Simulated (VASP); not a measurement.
# Si (a cell with a defect) in VASP: relaxation of the atoms with PBE

Aim: the relaxation of the atoms of Si (a cell with a defect) with PBE.

Program: VASP 6.6.1. These are calculated values, not measurements. Logs are shortened: lines on timing, memory, paths and dates and some standing lists are left out, and cuts for length are marked.

## Step 1: The cell of the first run

The cell holds a defect, 33 atoms: a = 7.590 Å, b = 7.590 Å, c = 12.710 Å, α = 90.00°, β = 90.00°, γ = 120.00°.

## Step 2: Relaxation of the atoms, PBE, collinear spin

Input file INCAR:

```
SYSTEM = Si
  PREC = Accurate
  ENCUT = 520
  EDIFF = 1E-7
  ISMEAR = 0
  SIGMA = 0.05
  LREAL = Auto
  LASPH = .TRUE.
  NELM = 150
  ALGO = Normal
  ISIF = 2
  LWAVE = .FALSE.
  LCHARG = .FALSE.
  ISPIN = 2
  MAGMOM = 0 0 0 0 0 0 0.5 0 0 0 0 0 0 0 0.5 0 0 0 0 0 0.5 0 0.5 0 0 0 0 0 0.5 0 0.5 0 0.5
  LORBIT = 11
  GGA = PE
  IBRION = 2
  NSW = 50
  EDIFFG = -0.05
  KPAR = 2
  NCORE = 2
```

Input file KPOINTS:

```
Automatic mesh
0
G
  3 3 1
  0 0 0
```

Input file POSCAR:

```
Si
1.0
    7.5896000000      0.0000000000      0.0000000000
   -3.7948000000      6.5727860000      0.0000000000
    0.0000000000      0.0000000000     12.7099000000
Si
33
Direct
    0.0000000000      0.0000000000      0.4062000000
    0.0000000000      0.5000000000      0.4062000000
    0.5000000000      0.0000000000      0.4062000000
    0.5000000000      0.5000000000      0.4062000000
    0.0000000000      0.0000000000      0.9062000000
    0.0000000000      0.5000000000      0.9062000000
    0.5016450644      0.0042531163      0.9052104494
    0.5105309393      0.4998111119      0.9060421964
    0.0000000000      0.0000000000      0.0938000000
    0.0000000000      0.5000000000      0.0938000000
    0.5000000000      0.0000000000      0.0938000000
    0.5000000000      0.5000000000      0.0938000000
    0.0000000000      0.0000000000      0.5938000000
    0.0000000000      0.5000000000      0.5938000000
    0.4916473803     -0.0107126032      0.5953229467
    0.4949968275      0.5002338215      0.5960748490
    0.1666670000      0.3333330000      0.3437000000
    0.1666670000      0.8333330000      0.3437000000
    0.6666670000      0.3333330000      0.3437000000
    0.6666670000      0.8333330000      0.3437000000
    0.3336289569      0.1703705260      0.8406412870
    0.3333330000      0.6666670000      0.8437000000
    0.8427888400      0.1731188655      0.8411762398
    0.8299381751      0.6685554816      0.8456928036
    0.1666670000      0.3333330000      0.1563000000
    0.1666670000      0.8333330000      0.1563000000
    0.6666670000      0.3333330000      0.1563000000
    0.6666670000      0.8333330000      0.1563000000
    0.3348418951      0.1706575471      0.6552316461
    0.3333330000      0.6666670000      0.6563000000
    0.8356850272      0.1719964511      0.6546096189
    0.8340097491      0.6687934554      0.6576827129
    0.5833566350      0.2536951569      0.7521935965
```

Potentials or basis: VASP PAW PBE potentials, release 64 (Si).

Started as:

```console
> cat potpaw_PBE.64/Si/POTCAR > POTCAR
> mpirun -np 8 vasp_std > vasp.out
```

OUTCAR:

```text
SYSTEM = Si
   PREC = Accurate
   ENCUT = 520
   EDIFF = 1E-7
   ISMEAR = 0
   LREAL = Auto
   LASPH = .TRUE.
   NELM = 150
   ISIF = 2
   ISPIN = 2
   LORBIT = 11
   GGA = PE
   IBRION = 2
   NSW = 50
   EDIFFG = -0.05

 ion  position               nearest neighbor table
   1  0.000  0.000  0.406-  17 2.33  20 2.33  18 2.33  13 2.38
   2  0.000  0.500  0.406-  18 2.33  19 2.33  17 2.33  14 2.38
   3  0.500  0.000  0.406-  19 2.33  18 2.33  20 2.33  15 2.40
   4  0.500  0.500  0.406-  20 2.33  17 2.33  19 2.33  16 2.41
   5  0.000  0.000  0.906-  24 2.31  23 2.32  21 2.35   9 2.38
   6  0.000  0.500  0.906-  23 2.30  22 2.33  24 2.35  10 2.38
   7  0.502  0.004  0.905-  21 2.34  22 2.35  23 2.39  11 2.40  33 2.56
   8  0.511  0.500  0.906-  24 2.24  21 2.32  12 2.39  22 2.40  33 2.94
   9  0.000  0.000  0.094-  25 2.33  28 2.33  26 2.33   5 2.38
  10  0.000  0.500  0.094-  26 2.33  27 2.33  25 2.33   6 2.38
  11  0.500  0.000  0.094-  27 2.33  26 2.33  28 2.33   7 2.40
  12  0.500  0.500  0.094-  28 2.33  25 2.33  27 2.33   8 2.39
  13  0.000  0.000  0.594-  32 2.32  29 2.34  31 2.34   1 2.38
  14  0.000  0.500  0.594-  31 2.29  30 2.33  32 2.35   2 2.38
  15  0.492  0.989  0.595-  30 2.26  29 2.35  31 2.38   3 2.40  33 2.66
  16  0.495  0.500  0.596-  30 2.29  29 2.29  32 2.36   4 2.41  33 3.02
  17  0.167  0.333  0.344-   1 2.33   4 2.33   2 2.33  25 2.38
  18  0.167  0.833  0.344-   2 2.33   3 2.33   1 2.33  26 2.38
  19  0.667  0.333  0.344-   3 2.33   2 2.33   4 2.33  27 2.38
  20  0.667  0.833  0.344-   4 2.33   1 2.33   3 2.33  28 2.38
  21  0.334  0.170  0.841-  33 2.01   8 2.32   7 2.34   5 2.35  29 2.36
  22  0.333  0.667  0.844-   6 2.33   7 2.35  30 2.38   8 2.40
  23  0.843  0.173  0.841-   6 2.30   5 2.32  31 2.37   7 2.39  33 2.60
  24  0.830  0.669  0.846-   8 2.24   5 2.31   6 2.35  32 2.39  33 2.99
  25  0.167  0.333  0.156-   9 2.33  12 2.33  10 2.33  17 2.38
  26  0.167  0.833  0.156-  10 2.33  11 2.33   9 2.33  18 2.38
  27  0.667  0.333  0.156-  11 2.33  10 2.33  12 2.33  19 2.38
  28  0.667  0.833  0.156-  12 2.33   9 2.33  11 2.33  20 2.38
  29  0.335  0.171  0.655-  33 2.07  16 2.29  13 2.34  15 2.35  21 2.36
  30  0.333  0.667  0.656-  15 2.26  16 2.29  14 2.33  22 2.38
  31  0.836  0.172  0.655-  14 2.29  13 2.34  23 2.37  15 2.38  33 2.60
  32  0.834  0.669  0.658-  13 2.32  14 2.35  16 2.36  24 2.39  33 3.00
  33  0.583  0.254  0.752-  21 2.01  29 2.07   7 2.56  23 2.60  31 2.60  15 2.66   8 2.94  24 2.99
                            32 3.00  16 3.02

  LATTYP: Found a hexagonal cell.
 ALAT       =     7.5896000000
 C/A-ratio  =     1.6746468852

  Lattice vectors:

 A1 = (   7.5896000000,   0.0000000000,   0.0000000000)
 A2 = (  -3.7948000000,   6.5727860000,   0.0000000000)
 A3 = (   0.0000000000,   0.0000000000,  12.7099000000)

Analysis of symmetry for initial positions (statically):
=====================================================================
 Subroutine PRICEL returns:
 Original cell was already a primitive cell.

 Routine SETGRP: Setting up the symmetry group for a
 hexagonal supercell.

 Subroutine GETGRP returns: Found  1 space group operations
 (whereof  1 operations were pure point group operations)
 out of a pool of 24 trial point group operations.

The static configuration has the point symmetry C_1 .

Analysis of symmetry for dynamics (positions and initial velocities):
=====================================================================
 Subroutine PRICEL returns:
 Original cell was already a primitive cell.

 Routine SETGRP: Setting up the symmetry group for a
 hexagonal supercell.

 Subroutine GETGRP returns: Found  1 space group operations
 (whereof  1 operations were pure point group operations)
 out of a pool of 24 trial point group operations.

The dynamic configuration has the point symmetry C_1 .

Analysis of structural, dynamic, and magnetic symmetry:
=====================================================================
 Subroutine PRICEL returns:
 Original cell was already a primitive cell.

 Routine SETGRP: Setting up the symmetry group for a
 hexagonal supercell.

 Subroutine GETGRP returns: Found  1 space group operations
 (whereof  1 operations were pure point group operations)
 out of a pool of 24 trial point group operations.

The overall configuration has the point symmetry C_1 .

 Subroutine INISYM returns: Found  1 space group operations
 (whereof  1 operations are pure point group operations),
 and found     1 'primitive' translations

----------------------------------------------------------------------------------------

                                     Primitive cell

  volume of cell :     634.0310

  direct lattice vectors                    reciprocal lattice vectors
[... 124 lines left out ...]
   LNONCOLLINEAR =      F non collinear calculations
   LSORBIT =      F    spin-orbit coupling
   LASPH  =      T    aspherical Exc in radial PAW
   ENCUT  =  520.0 eV  38.22 Ry    6.18 a.u.  14.11 14.11 23.63*2*pi/ulx,y,z
   NELM   =    150;   NELMIN=  2; NELMDL= -5     # of ELM steps
   EDIFF  = 0.1E-06   stopping-criterion for ELM
   LREAL  =      T    real-space projection
   EDIFFG = -.5E-01   stopping-criterion for IOM
   NSW    =     50    number of steps for IOM
   IBRION =      2    ionic relax: 0-MD 1-quasi-New 2-CG
   NFREE  =      1    steps in history (QN), initial steepest desc. (CG)
   ISIF   =      2    stress and relaxation
   ISYM   =      2    0-nonsym 1-usesym 2-fastsym
   POTIM  = 0.5000    time-step for ionic-motion
   TEBEG  =    0.0;   TEEND  =   0.0 temperature during run
   PSTRESS=    0.0 pullay stress
   NELECT =     132.0000    total number of electrons
   NUPDOWN=      -1.0000    fix difference up-down
   EMIN   =  10.00;   EMAX   =-10.00  energy-range for DOS
   EFERMI =   0.00;   METHOD = LEGACY
   ISMEAR =     0;   SIGMA  =   0.05  broadening in eV -4-tet -1-fermi 0-gaus
   EFERMI_NEDOS =   21; number of points for ismear=-14 and -15
   IALGO  =     38    algorithm
   IMIX   =      4    mixing-type and parameters
     AMIX     =   0.40;   BMIX     =  1.00
     AMIX_MAG =   1.60;   BMIX_MAG =  1.00
  volume/ion in A,a.u.               =      19.21       129.66
  Fermi-wavevector in a.u.,A,eV,Ry     =   0.970278  1.833559 12.809048  0.941438
  Thomas-Fermi vector in A             =   2.100399
   LORBIT       =     11    0 simple, 1 ext, 2 COOP (PROOUT), +10 PAW based schemes
   GGA     = PE    functional components
   LHFCALC =     F    Hartree Fock is set to
   AEXX    =    0.0000 exact exchange contribution
   IVDW    =     0    specifies the selected vdW correction
   LEPSILON=     F    determine dielectric tensor
   LRPA    =     F    only Hartree local field effects (RPA)
 conjugate gradient relaxation of ions
 spin polarized calculation
 Gauss-broadening in eV      SIGMA  =   0.05
  energy-cutoff  :      520.00
  volume of cell :      634.03
 maximum number of plane-waves:     17112
   NGX = 29   NGY = 29   NGZ = 47

--------------------------------------- Ionic step        1  -------------------------------------------

 number of electron     132.0000004 magnetization       0.0073340

 number of electron     132.0000004 magnetization      -0.0024028

 Free energy of the ion-electron system (eV)
  ---------------------------------------------------
  ext. energy  EPLUGINS =         0.00000000
  ---------------------------------------------------
  free energy    TOTEN  =      -173.06376911 eV

  energy without entropy =     -173.04205158  energy(sigma->0) =     -173.05291034

------------------------ aborting loop because EDIFF is reached ----------------------------------------

  FORCE on cell =-STRESS in cart. coord.  units (eV):
  Direction    XX          YY          ZZ          XY          YZ          ZX
  --------------------------------------------------------------------------------------
  -------------------------------------------------------------------------------------
  Total       33.9115720     26.7205728      7.7743268      2.3377881     -1.1050609     -1.7979065
  in kB       85.6935217     67.5220832     19.6454898      5.9075201     -2.7924555     -4.5432556
  external PRESSURE =      57.6203649 kB  Pullay stress =       0.0000000 kB
[... 184 lines left out ...]
  FREE ENERGIE OF THE ION-ELECTRON SYSTEM (eV)
  ---------------------------------------------------
  free  energy   TOTEN  =      -174.5979341858 eV

  energy  without entropy=     -174.5819440998  energy(sigma->0) =     -174.58993914

[... ionic steps 4 to 21 ...]

--------------------------------------- Ionic step       22  -------------------------------------------

 number of electron     132.0000002 magnetization      -0.0000001

 number of electron     132.0000002 magnetization       0.0000002
[... 135 lines left out ...]
 number of electron     132.0000002 magnetization      -0.0000001

 number of electron     132.0000002 magnetization       0.0000001

 Free energy of the ion-electron system (eV)
  ---------------------------------------------------
  ext. energy  EPLUGINS =         0.00000000
  ---------------------------------------------------
  free energy    TOTEN  =      -175.17505659 eV

  energy without entropy =     -175.16979341  energy(sigma->0) =     -175.17242500

 E-fermi :   6.7825     XC(G=0):  -9.5968

 val. band max:        6.7156121628   @ k =   0.0000   0.3333   0.0000
 cond. band min:       6.8360903389   @ k =   0.0000   0.0000   0.0000
 fundamental gap:      0.1204781761
 Fermi energy:         6.7824933375

 spin component 1

 k-point     1 :       0.0000    0.0000    0.0000
  band No.  band energies     occupation
      1      -6.3183      1.00000
      2      -5.3537      1.00000
      3      -5.1136      1.00000
      4      -3.8461      1.00000
      5      -3.8399      1.00000
      6      -3.6834      1.00000
[... 394 lines left out ...]
     77       8.9413      0.00000
     78       9.0186      0.00000
 Fermi energy:         6.7824933375

 spin component 2

 k-point     1 :       0.0000    0.0000    0.0000
  band No.  band energies     occupation
      1      -6.3183      1.00000
      2      -5.3537      1.00000
      3      -5.1136      1.00000
      4      -3.8461      1.00000
      5      -3.8399      1.00000
      6      -3.6834      1.00000
[... 394 lines left out ...]
     77       8.9413      0.00000
     78       9.0186      0.00000
 [bands above 78 left out]

------------------------ aborting loop because EDIFF is reached ----------------------------------------

  FORCE on cell =-STRESS in cart. coord.  units (eV):
  Direction    XX          YY          ZZ          XY          YZ          ZX
  --------------------------------------------------------------------------------------
  -------------------------------------------------------------------------------------
  Total       21.1671039     20.7831187      5.2422281     -0.0537899      0.0099807      0.0489048
  in kB       53.4886343     52.5183153     13.2469525     -0.1359254      0.0252209      0.1235809
  external PRESSURE =      39.7513007 kB  Pullay stress =       0.0000000 kB
[... 48 lines left out ...]
  FREE ENERGIE OF THE ION-ELECTRON SYSTEM (eV)
  ---------------------------------------------------
  free  energy   TOTEN  =      -175.1750565880 eV

  energy  without entropy=     -175.1697934102  energy(sigma->0) =     -175.17242500

 reached required accuracy - stopping structural energy minimisation

 total charge

# of ion       s       p       d       tot
------------------------------------------
    1        0.754   0.960   0.000   1.715
    2        0.753   0.947   0.000   1.700
    3        0.754   0.947   0.000   1.700
    4        0.753   0.947   0.000   1.701
    5        0.786   0.930   0.000   1.716
    6        0.756   0.929   0.000   1.685
[... 25 lines left out ...]
   32        0.752   0.925   0.000   1.677
   33        0.901   0.702   0.000   1.603
--------------------------------------------------
tot         25.057  30.791   0.000  55.849

 magnetization (x)

# of ion       s       p       d       tot
------------------------------------------
    1       -0.000  -0.000   0.000  -0.000
    2       -0.000  -0.000   0.000  -0.000
    3        0.000   0.000   0.000   0.000
    4        0.000   0.000   0.000   0.000
    5       -0.000  -0.000   0.000  -0.000
    6       -0.000  -0.000   0.000  -0.000
[... 25 lines left out ...]
   32        0.000   0.000   0.000   0.000
   33       -0.000  -0.000   0.000  -0.000
--------------------------------------------------
tot         -0.000  -0.000   0.000  -0.000
```

It took 40 min on 8 MPI ranks of AMD EPYC 9R14 (Zen 4), shared host; peak memory 0.4 GiB.

Results:

```
Free energy                                           : -175.1751 eV
Energy gained by relaxing                             : 64.0 meV/atom
Ionic steps                                           : 24
Pressure after relaxing                               : 4.0 GPa
Largest force after relaxing                          : 0.048 eV/Å
Band gap on the k mesh                                : zero (filled and empty bands overlap)
Net moment                                            : 0.00 μB per cell
Valence electrons inside the program's atomic spheres : Si 1.72, 1.70, 1.69, 1.71, 1.68, 1.60 (each value once)
```

Forces on the atoms (eV/Å):
```
Si   0.018  0.014  0.022
Si  -0.012  0.006  0.012
Si   0.001 -0.006 -0.007
Si   0.029 -0.002  0.008
Si   0.015 -0.010 -0.028
Si   0.007  0.009 -0.012
Si  -0.003  0.000 -0.025
Si   0.004 -0.005 -0.008
Si  -0.011  0.008 -0.020
Si  -0.010  0.008  0.001
Si  -0.013 -0.012  0.022
Si  -0.003 -0.011  0.002
Si   0.011 -0.005  0.027
Si   0.000  0.005  0.005
Si  -0.004 -0.015  0.017
Si  -0.011  0.005  0.008
Si  -0.015 -0.001  0.003
Si  -0.020 -0.016 -0.004
Si  -0.004 -0.010 -0.007
Si   0.001 -0.009  0.000
Si   0.005  0.016 -0.002
Si  -0.004 -0.010 -0.006
Si   0.004  0.011 -0.002
Si   0.000  0.005 -0.007
Si   0.006  0.002 -0.013
Si  -0.013 -0.014 -0.008
Si   0.003 -0.011  0.013
Si   0.035  0.001 -0.011
Si   0.013  0.014  0.006
Si   0.002 -0.007  0.001
Si  -0.001  0.010  0.000
Si   0.004 -0.002  0.010
Si  -0.035  0.032  0.002
```

Step by step:
```
step  energy change (eV)  largest force (eV/Å)  pressure (GPa)
   1              0.0000                7.5776            5.76
   2             -0.9935                4.3639            4.64
   3             -1.5342                1.6113            4.52
   4             -1.7766                0.8249            4.35
   5             -1.7992                0.8044            4.31
   6             -1.9019                0.5947            4.23
   7             -1.9529                0.5111            4.17
   8             -2.0237                0.2762            4.09
   9             -2.0423                0.2283            4.04
  10             -2.0701                0.1231            4.01
  11             -2.0727                0.1359            4.01
  12             -2.0842                0.0992            3.99
  13             -2.0844                0.1045            3.98
  14             -2.0916                0.0803            3.98
  15             -2.0935                0.1016            3.98
  16             -2.0988                0.0689            3.96
  17             -2.0992                0.0762            3.95
  18             -2.1036                0.0508            3.95
  19             -2.1040                0.0735            3.95
  20             -2.1073                0.0573            3.95
  21             -2.1073                0.0588            3.95
  22             -2.1095                0.0577            3.96
  23             -2.1097                0.0610            3.97
  24             -2.1113                0.0476            3.98
```

Final structure:
```
Si
1.0
     7.58960    0.00000    0.00000
    -3.79480    6.57279    0.00000
     0.00000    0.00000   12.70990
Si
33
Direct
  0.99690 0.99695 0.39482
  0.99784 0.49807 0.40862
  0.49985 0.00218 0.40910
  0.49780 0.49805 0.40876
  0.99648 0.99590 0.92228
  0.99892 0.49804 0.90549
  0.49738 0.99768 0.90518
  0.49621 0.49825 0.90541
  0.99716 0.99699 0.10524
  0.99789 0.49831 0.09129
  0.49992 0.00216 0.09086
  0.49822 0.49839 0.09115
  0.99641 0.99578 0.57773
  0.99944 0.49828 0.59449
  0.49790 0.99833 0.59488
  0.49634 0.49803 0.59454
  0.16675 0.33559 0.34229
  0.16870 0.82990 0.34256
  0.66578 0.33394 0.34310
  0.65836 0.82954 0.34248
  0.31952 0.15918 0.84386
  0.33121 0.66543 0.84194
  0.83677 0.15894 0.84393
  0.83496 0.67288 0.84375
  0.16676 0.33576 0.15759
  0.16881 0.82996 0.15771
  0.66581 0.33399 0.15671
  0.65825 0.82964 0.15772
  0.31929 0.15912 0.65617
  0.33172 0.66581 0.65798
  0.83727 0.15925 0.65620
  0.83507 0.67281 0.65614
  0.66337 0.32764 0.74990
```

Levels at points of the mesh, in eV from the Fermi level:
Spin up:
| k point | band 62 | band 63 | band 64 | band 65 | band 66 | band 67 | band 68 | band 69 | band 70 | band 71 |
| --- | --- | --- | --- | --- | --- | --- | --- | --- | --- | --- |
| (0.00, 0.00, 0.00) | -1.13 | -0.84 | -0.42 | -0.42 | -0.28 | -0.19 | -0.17 | 0.05 | 0.07 | 0.13 |
Spin down:
| k point | band 63 | band 64 | band 65 | band 66 | band 67 | band 68 | band 69 | band 70 |
| --- | --- | --- | --- | --- | --- | --- | --- | --- |
| (0.00, 0.00, 0.00) | -0.84 | -0.42 | -0.42 | -0.28 | -0.19 | -0.17 | 0.05 | 0.07 |

Caveat: the k points lie up to 0.49 Å⁻¹ apart; the relaxation stopped at a loose force limit of 0.05 eV/Å, so its end isn't a converged minimum.

The gap in the log of VASP goes by the Fermi energy; the results here count the filled bands.